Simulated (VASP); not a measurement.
Input of a VASP 6.6.1 run:

INCAR

```
  ALGO = Fast
  EDIFF = 1E-6
  ENCUT = 520
  GGA = PE
  ISIF = 2
  ISMEAR = 0
  LASPH = True
  LCHARG = False
  LREAL = False
  LWAVE = False
  NBANDS = 27
  NELM = 80
  PREC = Accurate
  SIGMA = 0.1
```

File KPOINTS:

```
k-points
0
Gamma
  12 12 8
```

File POSCAR:

```
Ca2S3
1.0
    4.8964855557      0.0000000000      0.0000000000
   -2.4482427779      4.2404808805      0.0000000000
    0.0000000000      0.0000000000      5.7280344484
Ca S
2 3
Direct
    0.3333333333      0.6666666667      0.2224235371
    0.6666666667      0.3333333333      0.7775764629
    0.0000000000      0.0000000000      0.0000000000
    0.3333333333      0.6666666667      0.7132818085
    0.6666666667      0.3333333333      0.2867181915
```

Potentials or basis: VASP PAW PBE potentials, release 64 (Ca_sv, S).

The run is started by

```sh
$ cat potpaw_PBE.64/Ca_sv/POTCAR potpaw_PBE.64/S/POTCAR > POTCAR
$ mpirun -np 1 vasp_std > vasp.out
```

Question: Predict the band gap on the k mesh.

Answer: Zero (bands 19 and 20 overlap by 0.88 eV).

Question: What does it give for the pressure?

Answer: 0.1 GPa.

Question: Predict the largest force.

Answer: 0.009 eV/Å.

Forces in eV/Å, atoms in the order of the input:
```
Ca   0.000  0.000 -0.009
Ca   0.000  0.000  0.009
S    0.000  0.000  0.000
S    0.000  0.000 -0.001
S    0.000  0.000  0.001
```

The PBE single point behind this (5 atoms in its input) took 8.3 min of wall time on one MPI rank of virtual AMD Turin. The host was shared with other jobs.
